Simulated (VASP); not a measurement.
# HgTe (F-43m) in VASP: single point with PBEsol

Aim: the single point of HgTe with PBEsol.

All numbers are computed with VASP 6.6.1; they aren't measurements. Logs are shortened: lines on timing, memory, paths and dates and some standing lists are left out, and cuts for length are marked.

### 1 The cell of the first run

Symmetry: F-43m, No. 216, cubic system. The conventional cell has a = 6.510 Å, b = 6.510 Å, c = 6.510 Å, α = 90.00°, β = 90.00°, γ = 90.00°. Hg (site symmetry -43m) has 4 Te at 2.82 Å within 3.7 Å. Te (site symmetry -43m) has 4 Hg at 2.82 Å within 3.7 Å.

### 2 Single point, PBEsol

File INCAR:

```
  ALGO = Normal
  EDIFF = 1E-6
  ENCUT = 500
  GGA = PS
  GGA_COMPAT = False
  ISIF = 2
  ISMEAR = 0
  LASPH = True
  LCHARG = False
  LREAL = False
  LWAVE = False
  NBANDS = 16
  NELM = 120
  PREC = Accurate
  SIGMA = 0.05
```

File KPOINTS:

```
k-points
0
Gamma
  10 10 10
```

File POSCAR:

```
HgTe
1.0
    0.0000000000      3.2551471653      3.2551471653
    3.2551471653      0.0000000000      3.2551471653
    3.2551471653      3.2551471653      0.0000000000
Hg Te
1 1
Direct
    0.0000000000      0.0000000000      0.0000000000
    0.2500000000      0.2500000000      0.2500000000
```

Potentials or basis: VASP PAW PBE potentials, release 64 (Hg, Te).

Command:

```
cat potpaw_PBE.64/Hg/POTCAR potpaw_PBE.64/Te/POTCAR > POTCAR
mpirun -np 1 vasp_std > vasp.out
```

OUTCAR:

```text
EDIFF = 1E-6
   ENCUT = 500
   GGA = PS
   ISIF = 2
   ISMEAR = 0
   LASPH = True
   LREAL = False
   NELM = 120
   PREC = Accurate

 ion  position               nearest neighbor table
   1  0.000  0.000  0.000-   2 2.82   2 2.82   2 2.82   2 2.82
   2  0.250  0.250  0.250-   1 2.82   1 2.82   1 2.82   1 2.82

  LATTYP: Found a face centered cubic cell.
 ALAT       =     6.5102943306

  Lattice vectors:

 A1 = (   0.0000000000,   3.2551471653,   3.2551471653)
 A2 = (   3.2551471653,   0.0000000000,   3.2551471653)
 A3 = (   3.2551471653,   3.2551471653,   0.0000000000)

Analysis of symmetry for initial positions (statically):
=====================================================================
 Subroutine PRICEL returns:
 Original cell was already a primitive cell.

 Routine SETGRP: Setting up the symmetry group for a
 face centered cubic supercell.

 Subroutine GETGRP returns: Found 24 space group operations
 (whereof 24 operations were pure point group operations)
 out of a pool of 48 trial point group operations.

The static configuration has the point symmetry T_d .

Analysis of symmetry for dynamics (positions and initial velocities):
=====================================================================
 Subroutine PRICEL returns:
 Original cell was already a primitive cell.

 Routine SETGRP: Setting up the symmetry group for a
 face centered cubic supercell.

 Subroutine GETGRP returns: Found 24 space group operations
 (whereof 24 operations were pure point group operations)
 out of a pool of 48 trial point group operations.

The dynamic configuration has the point symmetry T_d .

 Subroutine INISYM returns: Found 24 space group operations
 (whereof 24 operations are pure point group operations),
 and found     1 'primitive' translations

----------------------------------------------------------------------------------------

                                     Primitive cell

  volume of cell :      68.9830

  direct lattice vectors                    reciprocal lattice vectors
     0.000000000  3.255147165  3.255147165    -0.153602886  0.153602886  0.153602886
     3.255147165  0.000000000  3.255147165     0.153602886 -0.153602886  0.153602886
     3.255147165  3.255147165  0.000000000     0.153602886  0.153602886 -0.153602886

  length of vectors
     4.603473269  4.603473269  4.603473269     0.266048003  0.266048003  0.266048003

  position of ions in fractional coordinates (direct lattice)
     0.000000000  0.000000000  0.000000000
     0.250000000  0.250000000  0.250000000

  ion indices of the primitive-cell ions
   primitive index   ion index
                 1           1
                 2           2

----------------------------------------------------------------------------------------

 KPOINTS: k-points

Automatic generation of k-mesh.
 Grid dimensions read from file:
 generate k-points for:   10   10   10

 Generating k-lattice:

  Cartesian coordinates                     Fractional coordinates (reciprocal lattice)
    -0.015360289  0.015360289  0.015360289     0.100000000  0.000000000  0.000000000
     0.015360289 -0.015360289  0.015360289     0.000000000  0.100000000  0.000000000
     0.015360289  0.015360289 -0.015360289     0.000000000  0.000000000  0.100000000

  Length of vectors
     0.026604800  0.026604800  0.026604800

  Shift w.r.t. Gamma in fractional coordinates (k-lattice)
     0.000000000  0.000000000  0.000000000

 Subroutine IBZKPT returns following result:
 ===========================================

 Found     47 irreducible k-points:

 Following reciprocal coordinates:
            Coordinates               Weight
  0.000000  0.000000  0.000000      1.000000
  0.100000  0.000000  0.000000      8.000000
  0.200000  0.000000  0.000000      8.000000
  0.300000  0.000000  0.000000      8.000000
  0.400000  0.000000  0.000000      8.000000
  0.500000  0.000000  0.000000      4.000000
[... 16 lines left out ...]
  0.300000  0.300000  0.000000      6.000000
  0.400000  0.300000  0.000000     24.000000
 [... further k-points ...]
   k-points           NKPTS =     47   k-points in BZ     NKDIM =     47   number of bands    NBANDS=     16
   number of dos      NEDOS =    301   number of ions     NIONS =      2
   total plane-waves  NPLWV =  46656
   dimension x,y,z NGX =    36 NGY =   36 NGZ =   36
   dimension x,y,z NGXF=    72 NGYF=   72 NGZF=   72
   ions per type =               1   1
   NGX,Y,Z   is equivalent  to a cutoff of  13.00, 13.00, 13.00 a.u.
   NGXF,Y,Z  is equivalent  to a cutoff of  26.00, 26.00, 26.00 a.u.
 SYSTEM =  unknown system
   PREC   = accura    normal or accurate (medium, high low for compatibility)
   ISTART =      0    job   : 0-new  1-cont  2-samecut
   ICHARG =      2    charge: 1-file 2-atom 10-const
   ISPIN  =      1    spin polarized calculation?
   LNONCOLLINEAR =      F non collinear calculations
   LSORBIT =      F    spin-orbit coupling
   LASPH  =      T    aspherical Exc in radial PAW
   ENCUT  =  500.0 eV  36.75 Ry    6.06 a.u.   8.39  8.39  8.39*2*pi/ulx,y,z
   NELM   =    120;   NELMIN=  2; NELMDL= -5     # of ELM steps
   EDIFF  = 0.1E-05   stopping-criterion for ELM
   LREAL  =      F    real-space projection
   EDIFFG = 0.1E-04   stopping-criterion for IOM
   NSW    =      0    number of steps for IOM
   IBRION =     -1    ionic relax: 0-MD 1-quasi-New 2-CG
   NFREE  =      0    steps in history (QN), initial steepest desc. (CG)
   ISIF   =      2    stress and relaxation
   ISYM   =      2    0-nonsym 1-usesym 2-fastsym
   POTIM  = 0.5000    time-step for ionic-motion
   TEBEG  =    0.0;   TEEND  =   0.0 temperature during run
   PSTRESS=    0.0 pullay stress
   NELECT =      18.0000    total number of electrons
   NUPDOWN=      -1.0000    fix difference up-down
   EMIN   =  10.00;   EMAX   =-10.00  energy-range for DOS
   EFERMI =   0.00;   METHOD = LEGACY
   ISMEAR =     0;   SIGMA  =   0.05  broadening in eV -4-tet -1-fermi 0-gaus
   EFERMI_NEDOS =   21; number of points for ismear=-14 and -15
   IALGO  =     38    algorithm
   IMIX   =      4    mixing-type and parameters
     AMIX     =   0.40;   BMIX     =  1.00
     AMIX_MAG =   1.60;   BMIX_MAG =  1.00
  volume/ion in A,a.u.               =      34.49       232.76
  Fermi-wavevector in a.u.,A,eV,Ry     =   1.046129  1.976896 14.890010  1.094385
  Thomas-Fermi vector in A             =   2.180954
   LORBIT       =      0    0 simple, 1 ext, 2 COOP (PROOUT), +10 PAW based schemes
   GGA     = PS    functional components
   LHFCALC =     F    Hartree Fock is set to
   AEXX    =    0.0000 exact exchange contribution
   IVDW    =     0    specifies the selected vdW correction
   LEPSILON=     F    determine dielectric tensor
   LRPA    =     F    only Hartree local field effects (RPA)
 non-spin polarized calculation
 Gauss-broadening in eV      SIGMA  =   0.05
  energy-cutoff  :      500.00
  volume of cell :       68.98
 maximum number of plane-waves:      1807
 NGX is ok and might be reduce to    36

 number of electron      18.0000002 magnetization

 Free energy of the ion-electron system (eV)
  ---------------------------------------------------
  ext. energy  EPLUGINS =         0.00000000
  ---------------------------------------------------
  free energy    TOTEN  =        -4.37680326 eV

  energy without entropy =       -4.37672550  energy(sigma->0) =       -4.37676438

 E-fermi :   2.7433     XC(G=0):  -8.8399

 val. band max:        2.7280129839   @ k =   0.0000   0.0000   0.0000
 cond. band min:       3.2099726326   @ k =   0.1000   0.0000   0.0000
 fundamental gap:      0.4819596488
 Fermi energy:         2.7433255771

 k-point     1 :       0.0000    0.0000    0.0000
  band No.  band energies     occupation
      1      -9.1434      2.00000
      2      -4.4935      2.00000
      3      -4.4935      2.00000
      4      -4.4935      2.00000
      5      -3.9834      2.00000
      6      -3.9834      2.00000
[... 8 lines left out ...]
     15      12.2346      0.00000
     16      12.2346      0.00000

 k-point     2 :       0.1000    0.0000    0.0000
  band No.  band energies     occupation
      1      -9.0951      2.00000
      2      -4.4800      2.00000
      3      -4.4800      2.00000
      4      -4.4766      2.00000
      5      -3.9848      2.00000
      6      -3.9848      2.00000
[... 8 lines left out ...]
     15      11.5527      0.00000
     16      11.5527      0.00000

 k-point     3 :       0.2000    0.0000    0.0000
  band No.  band energies     occupation
      1      -8.9646      2.00000
      2      -4.4462      2.00000
      3      -4.4462      2.00000
      4      -4.4082      2.00000
      5      -3.9860      2.00000
      6      -3.9860      2.00000
[... 8 lines left out ...]
     15      11.1597      0.00000
     16      11.1597      0.00000

 k-point     4 :       0.3000    0.0000    0.0000
  band No.  band energies     occupation
      1      -8.7945      2.00000
      2      -4.4088      2.00000
      3      -4.4088      2.00000
      4      -4.2438      2.00000
      5      -3.9808      2.00000
      6      -3.9808      2.00000
[... 8 lines left out ...]
     15      11.3446      0.00000
     16      11.3446      0.00000
[... 324 lines left out ...]
 k-point    22 :      -0.2000    0.2000    0.0000
  band No.  band energies     occupation
      1      -8.7353      2.00000
      2      -4.3897      2.00000
      3      -4.3725      2.00000
      4      -4.2329      2.00000
      5      -4.0051      2.00000
      6      -3.9494      2.00000
[... 8 lines left out ...]
     15      12.0462      0.00000
     16      12.3213      0.00000

 k-point    23 :       0.3000    0.3000    0.0000
  band No.  band energies     occupation
      1      -8.6743      2.00000
      2      -4.3851      2.00000
      3      -4.2948      2.00000
      4      -4.2948      2.00000
      5      -3.9843      2.00000
      6      -3.9441      2.00000
[... 8 lines left out ...]
     15      12.6608      0.00000
     16      13.5710      0.00000

 k-point    24 :       0.4000    0.3000    0.0000
  band No.  band energies     occupation
      1      -8.5578      2.00000
      2      -4.3454      2.00000
      3      -4.2531      2.00000
      4      -4.2253      2.00000
      5      -3.9385      2.00000
      6      -3.8931      2.00000
[... 8 lines left out ...]
     15      12.9310      0.00000
     16      14.0113      0.00000

 [... further k-points ...]

------------------------ aborting loop because EDIFF is reached ----------------------------------------

  FORCE on cell =-STRESS in cart. coord.  units (eV):
  Direction    XX          YY          ZZ          XY          YZ          ZX
  --------------------------------------------------------------------------------------
  -------------------------------------------------------------------------------------
  Total        0.0420577      0.0420577      0.0420577     -0.0000000      0.0000000      0.0000000
  in kB        0.9768187      0.9768187      0.9768187     -0.0000000      0.0000000      0.0000000
  external PRESSURE =       0.9768187 kB  Pullay stress =       0.0000000 kB

 VOLUME and BASIS-vectors are now :
 -----------------------------------------------------------------------------
  energy-cutoff  :      500.00
  volume of cell :       68.98
      direct lattice vectors                 reciprocal lattice vectors
     0.000000000  3.255147165  3.255147165    -0.153602886  0.153602886  0.153602886
     3.255147165  0.000000000  3.255147165     0.153602886 -0.153602886  0.153602886
     3.255147165  3.255147165  0.000000000     0.153602886  0.153602886 -0.153602886

 POSITION                                       TOTAL-FORCE (eV/Angst)
 -----------------------------------------------------------------------------------
      0.00000      0.00000      0.00000        -0.000000     -0.000000     -0.000000
      1.62757      1.62757      1.62757         0.000000      0.000000      0.000000
 -----------------------------------------------------------------------------------
    total drift:                               -0.000000     -0.000000     -0.000000

  FREE ENERGIE OF THE ION-ELECTRON SYSTEM (eV)
  ---------------------------------------------------
  free  energy   TOTEN  =        -4.3768032610 eV

  energy  without entropy=       -4.3767255030  energy(sigma->0) =       -4.37676438
```

It took 59 s on 1 thread of Intel Xeon 8481C, shared host; peak memory 0.23 GiB.

What came out:

```
Free energy            : -4.3768 eV
Pressure               : 0.1 GPa
Band gap on the k mesh : zero (filled and empty bands touch)
```

Caveat: semilocal functionals underestimate gaps, and a narrow one can read as zero; the PAW data sets were made with another functional, which shifts forces and pressure a little; spin-orbit coupling is left out, which moves the levels of the heavy elements.

The gap in the log of VASP goes by the Fermi energy; the results here count the filled bands.